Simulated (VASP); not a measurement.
The system is Au.

```
Au
1.0
     2.88479    0.00000    0.00000
    -1.44240    2.49830    0.00000
     0.00000    0.00000    4.71183
Au
2
Direct
  0.33333 0.66667 0.75000
  0.66667 0.33333 0.25000
```

This isn't the form of Au at room conditions, which is fcc.

| Quantity | Value |
| --- | --- |
| Program | VASP 6.6.1 |
| Task | relaxation of cell and atoms |
| Functional | PBE |
| Potentials or basis | VASP PAW PBE potentials, release 64 (Au) |
| Cutoff | 600 eV |
| k mesh | 16 × 16 × 10 |
| Occupations | gaussian, width 0.05 eV |
| Spin | no spin polarisation |

At the start: pressure 9.4 GPa; volume 16.98 Å³/atom.

**Question.** Where does the relaxation end?

**Answer.** Over 7 steps the energy falls by 29.8 meV/atom and the volume is 17.99 Å³/atom (+6.0 %); space group P6_3/mmc (No. 194, to 0.1 Å) before and after.

Step by step:
```
step  energy change (eV)  largest force (eV/Å)  pressure (GPa)  volume (Å³)
   1              0.0000                0.0000            9.36        33.96
   2              0.0362                0.0000           -8.79        39.07
   3             -0.0561                0.0000           -0.23        36.04
   4             -0.0561                0.0000           -0.07        35.99
   5             -0.0583                0.0000           -0.03        35.99
   6             -0.0596                0.0000            0.02        35.99
   7             -0.0596                0.0000            0.03        35.99
```

Final structure:
```
Au
1.0
     2.91685    0.00000    0.00000
    -1.45843    2.52607    0.00000
     0.00000    0.00000    4.88418
Au
2
Direct
  0.33333 0.66667 0.75000
  0.66667 0.33333 0.25000
```

Run time: the PBE cell relaxation behind this (2 atoms in its input) took 1.8 min on one MPI rank of Intel Xeon 6975P-C (Granite Rapids). The command was `mpirun -np 1 vasp_std > vasp.out`. The host was shared, so the time is rough.
